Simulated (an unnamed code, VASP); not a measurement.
## Two plane-wave programs on AlNi

```
CELL_PARAMETERS angstrom
2.12227 -2.12221 0.00000
2.12227 2.12221 0.00000
0.00000 0.00000 2.79240
ATOMIC_POSITIONS crystal
Al 0.00000 0.00000 0.00000
Ni 0.50000 0.50000 0.50000
```

Alike in both runs: task single point; functional PBEsol; k mesh 16 × 16 × 16; occupations gaussian, width 0.15 eV; no spin polarisation.

|  | VASP | unnamed code |
| --- | --- | --- |
| version | VASP 6.6.1 | unnamed code |
| potentials or method | VASP PAW PBE potentials, release 64 (Al, Ni) | scalar-relativistic, plane waves, PAW |
| plane-wave cutoff (eV) | 520 | 520 |
| valence electrons in the cell | 13 | 21 |

|  | VASP | unnamed code | unnamed code less VASP |
| --- | --- | --- | --- |
| gap on the k mesh at the Fermi level (eV) | none | none | - |
| pressure (GPa) | -10.0 | -10.2 | -0.13 |
| traceless stress, the component that is largest in VASP (GPa) | 3.82 | 3.74 | -0.087 |

VASP's potentials were made for PBE, not for PBEsol, and the unnamed code warns of the same on its side. A gap of «none» marks a metal or a gap that the smearing closes. The functional is the same, so the differences come from potentials, cutoffs and numerics. VASP's potentials hold 13 valence electrons a cell and the unnamed code's 21, so a difference there can come from the potentials and not from the codes. The unnamed code's warnings: near symmetry operations not taken.

Time and hardware:

- unnamed code: 21 s of wall time on 2 threads of an Arm Neoverse N1, started by `dft run input.yaml --threads 2 --pin off --max-ram 4096MiB --backend cpu --events-out ev --progress --plain --runs-dir out`.

Each run was timed once on a shared host, so it is rough. A time includes anything else that the run computed. The unnamed code was a development build.
